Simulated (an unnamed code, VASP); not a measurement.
**One calculation of SiC, two programs**

File POSCAR:

```
SiC
1.0
    3.0830000000      0.0000000000      0.0000000000
   -1.5415000000      2.6699563199      0.0000000000
    0.0000000000      0.0000000000     28.0000000000
C Si
1 1
Direct
    0.3333333333      0.6666666667      0.5076607143
    0.6666666667      0.3333333333      0.4923392857
```

Contents of INCAR.step1:

```
  ALGO = Normal
  DIPOL = 0.5 0.5 0.500
  EDIFF = 1E-5
  ENCUT = 580
  GGA = PE
  GGA_COMPAT = F
  IDIPOL = 3
  ISMEAR = 0
  LASPH = T
  LCHARG = F
  LDIPOL = T
  LREAL = F
  LWAVE = T
  NBANDS = 11
  NELM = 120
  NELMDL = -8
  PREC = Accurate
  SIGMA = 0.02
```

INCAR.step2

```
  ALGO = Normal
  DIPOL = 0.5 0.5 0.500
  EDIFF = 1E-6
  ENCUT = 580
  GGA_COMPAT = F
  IDIPOL = 3
  ISIF = 2
  ISMEAR = 0
  ISTART = 1
  LASPH = T
  LCHARG = F
  LDIPOL = T
  LMIXTAU = T
  LREAL = F
  LWAVE = F
  METAGGA = R2SCAN
  NBANDS = 11
  NELM = 120
  PREC = Accurate
  SIGMA = 0.02
```

The input KPOINTS:

```
k-points
0
Gamma
  9 9 1
```

Input for the unnamed code:

```yaml
crystal:
  lattice:
    - [3.083, 0.0, 0.0]
    - [-1.5415, 2.6699563199, 0.0]
    - [0.0, 0.0, 28.0]
  atoms:
    - { symbol: C, position: [0.3333333333, 0.6666666667, 0.5076607143] }
    - { symbol: Si, position: [0.6666666667, 0.3333333333, 0.4923392857] }
  periodic: [true, true, false]
basis:
  ecutwfc: 500
kpoints:
  mp_grid: { grid: [9, 9, 1] }
hamiltonian:
  xc: r2scan
scf:
  occupations: { method: gaussian, width: 0.02 }
output:
  forces: true
  stress: true
  eigenvalues: true
```

Alike in both runs: task single point; functional r2SCAN; k mesh 9 × 9 × 1; occupations gaussian, width 0.02 eV; no spin polarisation.

```csv
,VASP,unnamed code
version,VASP 6.6.1,unnamed code
potentials or method,"VASP PAW PBE potentials, release 64 (C, Si), cutoff 580 eV","scalar-relativistic, plane waves, PAW"
valence electrons in the cell,8,8
```

|  | VASP | unnamed code | unnamed code less VASP |
| --- | --- | --- | --- |
| gap on the k mesh at the Fermi level (eV) | 1.94 | 1.96 | +0.013 |
| least direct gap on the mesh (eV) | 1.94 | 1.96 | +0.015 |
| rms of the force components (eV/Å) | 1.556 | 1.544 | -0.0113 |

VASP's potentials were made for PBE, not for r2SCAN. Atom by atom the forces differ by 0.011 eV/Å (rms over components). With one functional, cell and mesh, what is left measures potentials, basis and numerics.

Cost of the runs:

- unnamed code: 10 s of wall time on 1 thread of an Arm Neoverse V1, started by `dft run input.yaml --threads 1 --pin off --max-ram 3072MiB --backend cpu --events-out ev --progress --plain --runs-dir out`.

Each run was timed once on a shared host, so it is rough. A time includes anything else that the run computed. The unnamed code was a development build. These times show the scale of the cost.
